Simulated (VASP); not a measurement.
# Ir (P6/mmm) in VASP: relaxation of cell and atoms with r2SCAN

Aim: the relaxation of cell and atoms of Ir with r2SCAN.

All numbers are computed with VASP 6.6.1; they aren't measurements. Logs are shortened: lines on timing, memory, paths and dates and some standing lists are left out, and cuts for length are marked.

## Step 1: The cell of the first run

It takes space group P6/mmm (No. 191, hexagonal). The conventional cell has a = 4.349 Å, b = 4.349 Å, c = 2.680 Å, α = 90.00°, β = 90.00°, γ = 120.00°. Within 3.5 Å of Ir (site symmetry 6/mmm) lie 14 Ir at 2.68 to 2.85 Å. Ir (site symmetry -6m2) has 11 Ir at 2.51 to 2.85 Å within 3.3 Å.

This isn't the form of Ir at room conditions, which is fcc.

## Step 2: Relaxation of cell and atoms, r2SCAN

POSCAR

```
Ir
1.0
    4.3488760720      0.0000000000      0.0000000000
   -2.1744380360      3.7662371562      0.0000000000
    0.0000000000      0.0000000000      2.6799618926
Ir
3
Direct
    0.0000000000      0.0000000000      0.0000000000
    0.3333333333      0.6666666667      0.5000000000
    0.6666666667      0.3333333333      0.5000000000
```

INCAR.step1

```
SYSTEM = Ir
  ALGO = Normal
  EDIFF = 1E-4
  ENCUT = 600
  GGA = PE
  ISMEAR = 0
  LASPH = .True.
  LCHARG = .False.
  LREAL = .False.
  LWAVE = .True.
  NELM = 80
  PREC = Accurate
  SIGMA = 0.1
```

INCAR.step2

```
SYSTEM = Ir
  ALGO = Normal
  EDIFF = 1E-6
  EDIFFG = -0.01
  ENCUT = 600
  IBRION = 2
  ISIF = 3
  ISMEAR = 0
  ISTART = 1
  LASPH = .True.
  LCHARG = .False.
  LMIXTAU = .True.
  LREAL = .False.
  LWAVE = .False.
  METAGGA = R2SCAN
  NELM = 80
  NSW = 80
  PREC = Accurate
  SIGMA = 0.1
```

KPOINTS

```
k-points
0
Gamma
  12 12 16
  0 0 0
```

Potentials or basis: VASP PAW PBE potentials, release 64 (Ir).

Run with:

```
$ cat potpaw_PBE.64/Ir/POTCAR > POTCAR
$ cp INCAR.step1 INCAR
$ mpirun -np 1 vasp_std > vasp.out
$ cp INCAR.step2 INCAR
$ mpirun -np 1 vasp_std > vasp.out
```

OUTCAR:

```text
SYSTEM = Ir
   EDIFF = 1E-6
   EDIFFG = -0.01
   ENCUT = 600
   IBRION = 2
   ISIF = 3
   ISMEAR = 0
   ISTART = 1
   LASPH = .True.
   LREAL = .False.
   METAGGA = R2SCAN
   NELM = 80
   NSW = 80
   PREC = Accurate

 ion  position               nearest neighbor table
   1  0.000  0.000  0.000-   2 2.85   3 2.85   2 2.85   3 2.85   2 2.85   2 2.85   3 2.85   3 2.85
                             3 2.85   3 2.85   2 2.85   2 2.85
   2  0.333  0.667  0.500-   3 2.51   3 2.51   3 2.51   1 2.85   1 2.85   1 2.85   1 2.85   1 2.85
                             1 2.85
   3  0.667  0.333  0.500-   2 2.51   2 2.51   2 2.51   1 2.85   1 2.85   1 2.85   1 2.85   1 2.85
                             1 2.85

  LATTYP: Found a hexagonal cell.
 ALAT       =     4.3488760720
 C/A-ratio  =     0.6162424149

  Lattice vectors:

 A1 = (   4.3488760720,   0.0000000000,   0.0000000000)
 A2 = (  -2.1744380360,   3.7662371562,   0.0000000000)
 A3 = (   0.0000000000,   0.0000000000,   2.6799618926)

Analysis of symmetry for initial positions (statically):
=====================================================================
 Subroutine PRICEL returns:
 Original cell was already a primitive cell.

 Routine SETGRP: Setting up the symmetry group for a
 hexagonal supercell.

 Subroutine GETGRP returns: Found 24 space group operations
 (whereof 24 operations were pure point group operations)
 out of a pool of 24 trial point group operations.

The static configuration has the point symmetry D_6h.

Analysis of symmetry for dynamics (positions and initial velocities):
=====================================================================
 Subroutine PRICEL returns:
 Original cell was already a primitive cell.

 Routine SETGRP: Setting up the symmetry group for a
 hexagonal supercell.

 Subroutine GETGRP returns: Found 24 space group operations
 (whereof 24 operations were pure point group operations)
 out of a pool of 24 trial point group operations.

The dynamic configuration has the point symmetry D_6h.

 Subroutine INISYM returns: Found 24 space group operations
 (whereof 24 operations are pure point group operations),
 and found     1 'primitive' translations

----------------------------------------------------------------------------------------

                                     Primitive cell

  volume of cell :      43.8948

  direct lattice vectors                    reciprocal lattice vectors
     4.348876072  0.000000000  0.000000000     0.229944469  0.132758501  0.000000000
    -2.174438036  3.766237156  0.000000000     0.000000000  0.265517002  0.000000000
     0.000000000  0.000000000  2.679961893     0.000000000  0.000000000  0.373139634

  length of vectors
     4.348876072  4.348876072  2.679961893     0.265517002  0.265517002  0.373139634

  position of ions in fractional coordinates (direct lattice)
     0.000000000  0.000000000  0.000000000
     0.333333333  0.666666667  0.500000000
     0.666666667  0.333333333  0.500000000

  ion indices of the primitive-cell ions
   primitive index   ion index
                 1           1
                 2           2
                 3           3

----------------------------------------------------------------------------------------

 KPOINTS: k-points

Automatic generation of k-mesh.
 Grid dimensions read from file:
 generate k-points for:   12   12   16

 Generating k-lattice:

  Cartesian coordinates                     Fractional coordinates (reciprocal lattice)
     0.019162039  0.011063208  0.000000000     0.083333333 -0.000000000  0.000000000
     0.000000000  0.022126417  0.000000000     0.000000000  0.083333333  0.000000000
     0.000000000  0.000000000  0.023321227     0.000000000  0.000000000  0.062500000

  Length of vectors
     0.022126417  0.022126417  0.023321227

  Shift w.r.t. Gamma in fractional coordinates (k-lattice)
     0.000000000  0.000000000  0.000000000

 Subroutine IBZKPT returns following result:
 ===========================================

 Found    171 irreducible k-points:

 Following reciprocal coordinates:
            Coordinates               Weight
  0.000000  0.000000  0.000000      1.000000
  0.083333 -0.000000  0.000000      6.000000
  0.166667 -0.000000  0.000000      6.000000
  0.250000 -0.000000  0.000000      6.000000
  0.333333 -0.000000  0.000000      6.000000
  0.416667 -0.000000  0.000000      6.000000
[... 16 lines left out ...]
  0.250000 -0.000000  0.062500     12.000000
  0.333333 -0.000000  0.062500     12.000000
 [... further k-points ...]
   k-points           NKPTS =    171   k-points in BZ     NKDIM =    171   number of bands    NBANDS=     17
   number of dos      NEDOS =    301   number of ions     NIONS =      3
   total plane-waves  NPLWV =  31104
   dimension x,y,z NGX =    36 NGY =   36 NGZ =   24
   dimension x,y,z NGXF=    72 NGYF=   72 NGZF=   48
   ions per type =               3
   NGX,Y,Z   is equivalent  to a cutoff of  13.76, 13.76, 14.89 a.u.
   NGXF,Y,Z  is equivalent  to a cutoff of  27.52, 27.52, 29.78 a.u.
 SYSTEM =  Ir
   PREC   = accura    normal or accurate (medium, high low for compatibility)
   ISTART =      1    job   : 0-new  1-cont  2-samecut
   ICHARG =      0    charge: 1-file 2-atom 10-const
   ISPIN  =      1    spin polarized calculation?
   LNONCOLLINEAR =      F non collinear calculations
   LSORBIT =      F    spin-orbit coupling
   LASPH  =      T    aspherical Exc in radial PAW
   ENCUT  =  600.0 eV  44.10 Ry    6.64 a.u.   8.69  8.69  5.35*2*pi/ulx,y,z
   NELM   =     80;   NELMIN=  2; NELMDL=  0     # of ELM steps
   EDIFF  = 0.1E-05   stopping-criterion for ELM
   LREAL  =      F    real-space projection
   EDIFFG = -.1E-01   stopping-criterion for IOM
   NSW    =     80    number of steps for IOM
   IBRION =      2    ionic relax: 0-MD 1-quasi-New 2-CG
   NFREE  =      1    steps in history (QN), initial steepest desc. (CG)
   ISIF   =      3    stress and relaxation
   ISYM   =      2    0-nonsym 1-usesym 2-fastsym
   POTIM  = 0.5000    time-step for ionic-motion
   TEBEG  =    0.0;   TEEND  =   0.0 temperature during run
   PSTRESS=    0.0 pullay stress
   NELECT =      27.0000    total number of electrons
   NUPDOWN=      -1.0000    fix difference up-down
   EMIN   =  10.00;   EMAX   =-10.00  energy-range for DOS
   EFERMI =   0.00;   METHOD = LEGACY
   ISMEAR =     0;   SIGMA  =   0.10  broadening in eV -4-tet -1-fermi 0-gaus
   EFERMI_NEDOS =   21; number of points for ismear=-14 and -15
   IALGO  =     38    algorithm
   IMIX   =      4    mixing-type and parameters
     AMIX     =   0.40;   BMIX     =  1.00
     AMIX_MAG =   1.60;   BMIX_MAG =  1.00
  volume/ion in A,a.u.               =      14.63        98.74
  Fermi-wavevector in a.u.,A,eV,Ry     =   1.392275  2.631018 26.373932  1.938429
  Thomas-Fermi vector in A             =   2.516033
   LORBIT       =      0    0 simple, 1 ext, 2 COOP (PROOUT), +10 PAW based schemes
   METAGGA = R2SCAN    functional components
   LHFCALC =     F    Hartree Fock is set to
   AEXX    =    0.0000 exact exchange contribution
   IVDW    =     0    specifies the selected vdW correction
   LEPSILON=     F    determine dielectric tensor
   LRPA    =     F    only Hartree local field effects (RPA)
 conjugate gradient relaxation of ions
 non-spin polarized calculation
 Gauss-broadening in eV      SIGMA  =   0.10
  energy-cutoff  :      600.00
  volume of cell :       43.89
 maximum number of plane-waves:      1487
 NGX is ok and might be reduce to    36
   NGX = 17   NGY = 17   NGZ = 11

--------------------------------------- Ionic step        1  -------------------------------------------

 number of electron      27.0000001 magnetization

 Free energy of the ion-electron system (eV)
  ---------------------------------------------------
  ext. energy  EPLUGINS =         0.00000000
  ---------------------------------------------------
  free energy    TOTEN  =      -156.03981381 eV

  energy without entropy =     -156.01548123  energy(sigma->0) =     -156.02764752

------------------------ aborting loop because EDIFF is reached ----------------------------------------

  FORCE on cell =-STRESS in cart. coord.  units (eV):
  Direction    XX          YY          ZZ          XY          YZ          ZX
  --------------------------------------------------------------------------------------
  -------------------------------------------------------------------------------------
  Total        0.7851312      0.7851312      0.6004053     -0.0000000     -0.0000000     -0.0000000
  in kB       28.6575782     28.6575782     21.9150140     -0.0000000     -0.0000000     -0.0000000
  external PRESSURE =      26.4100568 kB  Pullay stress =       0.0000000 kB

 VOLUME and BASIS-vectors are now :
 -----------------------------------------------------------------------------
  energy-cutoff  :      600.00
  volume of cell :       43.89
      direct lattice vectors                 reciprocal lattice vectors
     4.348876072  0.000000000  0.000000000     0.229944469  0.132758501  0.000000000
    -2.174438036  3.766237156  0.000000000     0.000000000  0.265517002  0.000000000
     0.000000000  0.000000000  2.679961893     0.000000000  0.000000000  0.373139634
[... 75 lines left out ...]
 POSITION                                       TOTAL-FORCE (eV/Angst)
 -----------------------------------------------------------------------------------
     -0.00000      0.00000     -0.00000        -0.000000     -0.000000      0.000000
     -0.00000      2.51757      1.34273        -0.000000      0.000000     -0.000000
      2.18028      1.25878      1.34273         0.000000     -0.000000      0.000000
 -----------------------------------------------------------------------------------
    total drift:                                0.000000      0.000000     -0.000000

  FREE ENERGIE OF THE ION-ELECTRON SYSTEM (eV)
  ---------------------------------------------------
  free  energy   TOTEN  =      -156.0424600101 eV

  energy  without entropy=     -156.0178490739  energy(sigma->0) =     -156.03015454

--------------------------------------- Ionic step        4  -------------------------------------------

 number of electron      27.0000001 magnetization

 Free energy of the ion-electron system (eV)
  ---------------------------------------------------
  ext. energy  EPLUGINS =         0.00000000
  ---------------------------------------------------
  free energy    TOTEN  =      -156.04246328 eV

  energy without entropy =     -156.01785878  energy(sigma->0) =     -156.03016103

 E-fermi :   9.4832     XC(G=0): -15.0171

 val. band max:        9.4826667263   @ k =   0.1667  -0.0000   0.5000
 cond. band min:       9.4857298317   @ k =   0.5000  -0.0000   0.2500
 fundamental gap:      0.0030631054
 Fermi energy:         9.4832240584

 k-point     1 :       0.0000    0.0000    0.0000
  band No.  band energies     occupation
      1      -1.5853      2.00000
      2       2.2174      2.00000
      3       4.5641      2.00000
      4       4.8603      2.00000
      5       4.8603      2.00000
      6       4.8718      2.00000
[... 9 lines left out ...]
     16      10.6596      0.00000
     17      15.9189      0.00000
[... 441 lines left out ...]
 k-point    24 :       0.3333   -0.0000    0.0625
  band No.  band energies     occupation
      1       0.1490      2.00000
      2       2.0170      2.00000
      3       2.9553      2.00000
      4       3.5618      2.00000
      5       3.9398      2.00000
      6       4.7953      2.00000
[... 9 lines left out ...]
     16      10.2081      0.00000
     17      11.8119      0.00000

 [... further k-points ...]

------------------------ aborting loop because EDIFF is reached ----------------------------------------

  FORCE on cell =-STRESS in cart. coord.  units (eV):
  Direction    XX          YY          ZZ          XY          YZ          ZX
  --------------------------------------------------------------------------------------
  -------------------------------------------------------------------------------------
  Total        0.0177470      0.0177470     -0.0139066      0.0000000      0.0000000      0.0000000
  in kB        0.6430912      0.6430912     -0.5039283      0.0000000      0.0000000      0.0000000
  external PRESSURE =       0.2607514 kB  Pullay stress =       0.0000000 kB

 VOLUME and BASIS-vectors are now :
 -----------------------------------------------------------------------------
  energy-cutoff  :      600.00
  volume of cell :       44.21
      direct lattice vectors                 reciprocal lattice vectors
     4.360300263  0.000000000 -0.000000000     0.229342004  0.132410668  0.000000000
    -2.180150131  3.776130795 -0.000000000     0.000000000  0.264821335  0.000000000
     0.000000000 -0.000000000  2.685345573     0.000000000  0.000000000  0.372391550

 POSITION                                       TOTAL-FORCE (eV/Angst)
 -----------------------------------------------------------------------------------
      0.00000      0.00000      0.00000        -0.000000     -0.000000     -0.000000
     -0.00000      2.51742      1.34267        -0.000000     -0.000000     -0.000000
      2.18015      1.25871      1.34267         0.000000      0.000000      0.000000
 -----------------------------------------------------------------------------------
    total drift:                                0.000000      0.000000     -0.000000

  FREE ENERGIE OF THE ION-ELECTRON SYSTEM (eV)
  ---------------------------------------------------
  free  energy   TOTEN  =      -156.0424632809 eV

  energy  without entropy=     -156.0178587844  energy(sigma->0) =     -156.03016103

 reached required accuracy - stopping structural energy minimisation
```

Wall time 27 min (1 thread of Oxide Virtual Turin-like, shared host); peak memory 0.26 GiB.

What came out:

```yaml
Free_energy: -156.0425 eV
Relaxed_volume: 14.74 Å³/atom
Relaxed_cell: a = 4.360 Å, b = 4.360 Å, c = 2.685 Å, α = 90.00°, β = 90.00°, γ = 120.00°
Space_group_after_relaxing_to_0.1_Å: P6/mmm (No. 191)
Energy_gained_by_relaxing: 0.9 meV/atom
Ionic_steps: 4
Pressure_after_relaxing: 0.0 GPa
Band_gap_on_the_k_mesh: zero (an odd number of electrons rules out a gap without spin polarisation)
```

Step by step:
| step | energy change (eV) | largest force (eV/Å) | pressure (GPa) | volume (Å³) |
| --- | --- | --- | --- | --- |
| 1 | 0.0000 | 0.0000 | 2.64 | 43.89 |
| 2 | 0.0331 | 0.0000 | -8.97 | 45.44 |
| 3 | -0.0026 | 0.0000 | -0.06 | 44.22 |
| 4 | -0.0026 | 0.0000 | 0.03 | 44.21 |

Final structure:
```
CELL_PARAMETERS angstrom
4.36030 0.00000 0.00000
-2.18015 3.77613 0.00000
0.00000 0.00000 2.68535
ATOMIC_POSITIONS crystal
Ir 0.00000 0.00000 0.00000
Ir 0.33333 0.66667 0.50000
Ir 0.66667 0.33333 0.50000
```

Levels at points of the mesh, in eV from the Fermi level:
```csv
k point,band 10,band 11,band 12,band 13,band 14,band 15,band 16,band 17
"(0.00, 0.00, 0.00)",-3.10,-2.10,-2.10,-2.03,-2.03,1.18,1.18,6.44
"(0.50, 0.00, 0.00)",-1.83,-1.79,-0.55,-0.16,0.22,0.24,0.30,0.43
"(0.00, 0.00, 0.50)",-2.98,0.04,0.04,0.67,0.67,2.24,2.93,3.38
"(0.50, 0.00, 0.50)",-2.06,-1.73,-0.46,0.31,0.69,1.74,2.20,3.54
```

Caveat: the PAW data sets were made with another functional, which shifts forces and pressure a little; spin-orbit coupling is left out, which moves the levels of the heavy elements.
